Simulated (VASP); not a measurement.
Wanted: the native input for a VASP 6.6.1 run.

| Item | Value |
| --- | --- |
| Task | single point |
| Functional | PBE |
| Potentials or basis | VASP PAW PBE potentials, release 64 (Al, N) |
| Cutoff | 520 eV |
| k mesh | 3 × 3 × 3 |
| Occupations | gaussian, width 0.1 eV |
| Spin | no spin polarisation |
| Dipole correction | no |
| Further INCAR settings | LREAL = Auto; ALGO = Normal; EDIFF = 1e-06; NBANDS = 72 |

The structure of Al32N (a cell with a defect) lies in POSCAR:

```
Al32N
1.0
    8.1000000000      0.0000000000      0.0000000000
    0.0000000000      8.1000000000      0.0000000000
    0.0000000000      0.0000000000      8.1000000000
Al N
32 1
Direct
    0.4998697439     -0.0003682395     -0.0000929070
    0.7503011112      0.2500345962     -0.0000936347
    0.7487161946      0.0012317505      0.2487354660
   -0.0000833994      0.0021050378     -0.0000673594
    0.2495120941      0.2500327484     -0.0000885384
    0.4998715835      0.5004180468     -0.0000916241
    0.7478162914      0.7500225529     -0.0000674445
    0.2510596671      0.0011499727      0.2488169688
    0.4998688981      0.2500345456      0.2503267661
    0.7487363426      0.4988275128      0.2487555497
    0.4999058586      0.0021066210      0.4999398639
    0.7478179042      0.2500250148      0.4999395516
    0.7487722884      0.0011756221      0.7511043842
   -0.0000835074      0.4979527410     -0.0000678461
    0.2519650902      0.7500226149     -0.0000690764
   -0.0000835762      0.2500249481      0.2478481463
    0.2510398691      0.4989088582      0.2488351661
    0.4999060051      0.7500224836      0.2478448795
   -0.0001238842      0.0056079227      0.4999106876
    0.2519641016      0.2500255694      0.4999393664
    0.4999051213      0.4979513464      0.4999397953
    0.7442202735      0.7500333177      0.4999107336
    0.2510049821      0.0010993134      0.7510244134
    0.4998739836      0.2500332625      0.7495391871
    0.7487911567      0.4988834311      0.7510844800
   -0.0001238823      0.7500333396      0.2442908709
   -0.0001235117      0.4945022009      0.4999109825
    0.2553469495      0.7500328300      0.4999119378
   -0.0000838255      0.2500253762      0.7519961593
    0.2509868055      0.4989589566      0.7510067464
    0.4999041104      0.7500225391      0.7519984715
   -0.0001228469      0.7500330055      0.7554061915
   -0.0004083927      0.7501010612      0.4997182650
```

The input as run:

INCAR

```
ALGO = Normal ; EDIFF = 1E-6
ENCUT = 520 ; GGA = PE
GGA_COMPAT = False ; ISIF = 2
ISMEAR = 0 ; LASPH = True
LCHARG = True ; LELF = True
LREAL = Auto ; LVHAR = True
LWAVE = False ; NBANDS = 72
NELM = 120 ; PREC = Accurate
SIGMA = 0.1
```

KPOINTS

```
k-points
0
Gamma
  3 3 3
```

Potentials or basis: VASP PAW PBE potentials, release 64 (Al, N).

The run is started by

```bash
$ cat potpaw_PBE.64/Al/POTCAR potpaw_PBE.64/N/POTCAR > POTCAR
$ mpirun -np 1 vasp_std > vasp.out
```

Results of the run:

```yaml
Pressure: -0.1 GPa
Largest_force: 0.009 eV/Å
Band_gap_on_the_k_mesh: zero (an odd number of electrons rules out a gap without spin polarisation)
```

Run time: 25 min on 1 thread of Intel Xeon 8259CL, with other jobs on the host, peak memory 0.67 GiB.
